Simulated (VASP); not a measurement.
Crystal: Ni.

```
CELL_PARAMETERS angstrom
2.27759 0.00000 0.00000
0.00000 2.27759 0.00000
0.00000 0.00000 2.27759
ATOMIC_POSITIONS crystal
Ni 0.00000 0.00000 0.00000
```

This isn't the form of Ni at room conditions, which is fcc.

| Property | Result |
| --- | --- |
| Program | VASP 6.6.1 |
| Task | relaxation of cell and atoms |
| Functional | RPBE |
| Potentials or basis | VASP PAW PBE potentials, release 64 (Ni) |
| Cutoff | 600 eV |
| k mesh | 14 × 14 × 14 |
| Occupations | fermi-dirac, width 0.1 eV |
| Spin | no spin polarisation |

At the start: pressure 15.6 GPa; volume 11.81 Å³/atom.

Q: Where does the relaxation end?

A: Over 3 steps the energy falls by 52.7 meV/atom and the volume is 13.01 Å³/atom (+10.1 %); space group Pm-3m (No. 221, to 0.1 Å) before and after.

Step by step:
```
step  energy change (eV)  largest force (eV/Å)  pressure (GPa)  volume (Å³)
   1              0.0000                0.0000           15.58        11.81
   2             -0.0318                0.0000           -7.10        13.89
   3             -0.0527                0.0000           -0.02        13.01
```

Final structure:
```yaml
crystal:
  lattice:
    - [2.35193, 0.00000, 0.00000]
    - [0.00000, 2.35193, 0.00000]
    - [0.00000, 0.00000, 2.35193]
  atoms:
    - { symbol: Ni, position: [0.00000, 0.00000, 0.00000] }
```

Caveat: the PAW data sets were made with another functional, which shifts forces and pressure a little; the run has no spin polarisation.

The RPBE cell relaxation behind this took 33 s on one MPI rank of Intel Xeon 8259CL. Command: `mpirun -np 1 vasp_std > vasp.out`. The host was shared with other jobs.
